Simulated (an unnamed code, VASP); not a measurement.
**NbC: VASP beside the unnamed code**

INCAR

```
SYSTEM = NbC
  PREC = Accurate
  ENCUT = 600
  EDIFF = 1E-6
  ISMEAR = -1
  SIGMA = 0.05
  LREAL = .FALSE.
  LASPH = .TRUE.
  NELM = 120
  ALGO = Normal
  ISIF = 2
  LWAVE = .FALSE.
  LCHARG = .FALSE.
  GGA = PS
  NBANDS = 16
  GGA_COMPAT = .FALSE.
```

Contents of KPOINTS:

```
Automatic mesh
0
G
  10 10 10
  0 0 0
```

POSCAR

```
NbC
1.0
    0.0000000000      2.2195525683      2.2195525683
    2.2195525683      0.0000000000      2.2195525683
    2.2195525683      2.2195525683      0.0000000000
Nb C
1 1
Direct
    0.0000000000      0.0000000000      0.0000000000
    0.5000000000      0.5000000000      0.5000000000
```

input.yaml

```yaml
crystal:
  lattice:
    - [0.0, 2.2195525683, 2.2195525683]
    - [2.2195525683, 0.0, 2.2195525683]
    - [2.2195525683, 2.2195525683, 0.0]
  atoms:
    - { symbol: Nb, position: [0.0, 0.0, 0.0] }
    - { symbol: C, position: [0.5, 0.5, 0.5] }
hamiltonian:
  xc: pbesol
  pseudopotentials: { kind: paw }
kpoints:
  mp_grid: { grid: [10, 10, 10] }
scf:
  occupations: { method: fermi_dirac, width: 0.05 }
output:
  forces: true
  stress: true
  eigenvalues: true
```

Alike in both runs: task single point; functional PBEsol; k mesh 10 × 10 × 10; occupations fermi-dirac, width 0.05 eV; no spin polarisation.

```csv
,VASP,unnamed code
version,VASP 6.6.1,unnamed code
potentials or method,"VASP PAW PBE potentials, release 64 (Nb_sv, C)",unnamed-code PAW
plane-wave cutoff (eV),600,420
valence electrons in the cell,17,17
```

VASP gave:

- gap on the k mesh at the Fermi level (eV): none
- pressure (GPa): 1.7

Which values does the unnamed code return?

gap on the k mesh at the Fermi level (eV): none; pressure (GPa): 2.3.

VASP's potentials were made for PBE, not for PBEsol. A gap of «none» marks a metal or a gap that the smearing closes.

Time and hardware:

|  | VASP | unnamed code |
| --- | --- | --- |
| wall time | not given | 0.79 s |
| run on | 1 core | 1 thread |
| processor | Intel Xeon Platinum 8375C (Ice Lake) | Intel Xeon at 2.3 GHz |
| launch command | `mpirun -np 1 vasp_std > vasp.out` | `dft run input.yaml --threads 1 --pin off --max-ram 3584MiB --backend cpu --events-out ev --progress --plain --runs-dir out` |

Each run was timed once on a host shared with other jobs, which can slow it. A run may also have computed things that aren't shown. The unnamed code was a development build.
